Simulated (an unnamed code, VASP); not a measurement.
## Two plane-wave programs on MgSi2C2

```
CELL_PARAMETERS angstrom
-1.92070 1.92070 4.53506
1.92070 -1.92070 4.53506
1.92070 1.92070 -4.53506
ATOMIC_POSITIONS crystal
Mg 0.00000 0.00000 0.00000
Si 0.75000 0.25000 0.50000
Si 0.25000 0.75000 0.50000
C 0.38420 0.38420 0.00000
C 0.61580 0.61580 0.00000
```

Change from the starting cell: species swapped into the BaAg2As2 type (I4/mmm, No. 139).

Alike in both runs: task relaxation of cell and atoms; functional PBE; k mesh 6 × 6 × 6; occupations gaussian, width 0.1 eV; no spin polarisation.

```csv
,VASP,unnamed code
version,VASP 6.6.1,unnamed code
potentials or method,"VASP PAW PBE potentials, release 64 (Mg, Si, C), cutoff 600 eV","scalar-relativistic, plane waves, PAW"
valence electrons in the cell,18,26
```

|  | VASP | unnamed code | unnamed code less VASP |
| --- | --- | --- | --- |
| gap on the k mesh at the Fermi level, each at its own relaxed structure (eV) | none | none | - |
| relaxed volume (Å³/atom) | 15.55 | 18.20 | +2.643 |
| relaxed cell length with the largest relative difference (Å) | 6.447 | 7.775 | +1.3278 |

A gap of «none» marks a metal or a gap that the smearing closes. One of these differences is far larger than is usual between the two programs; its cause wasn't traced. VASP's potentials hold 18 valence electrons a cell and the unnamed code's 26, so a difference there can come from the potentials and not from the codes.

The k mesh is coarse, so the values compare programs but aren't converged. Noted on VASP's run: the volume moved by over 15 %.

Run times:

|  | VASP | unnamed code |
| --- | --- | --- |
| wall time | not given | 93 s |
| run on | 1 core | 1 thread |
| processor | AMD EPYC 9R45 (Zen 5) | Arm Neoverse V2 |
| launch command | `mpirun -np 1 vasp_std > vasp.out` | `dft run input.yaml --threads 1 --pin off --max-ram 2048MiB --backend cpu --events-out ev --progress --plain --runs-dir out` |

Each run was timed once on a shared host, so it is rough. The unnamed code's time covers its whole relaxation, of 32 steps. The unnamed code was a development build. These times show the scale of the cost.
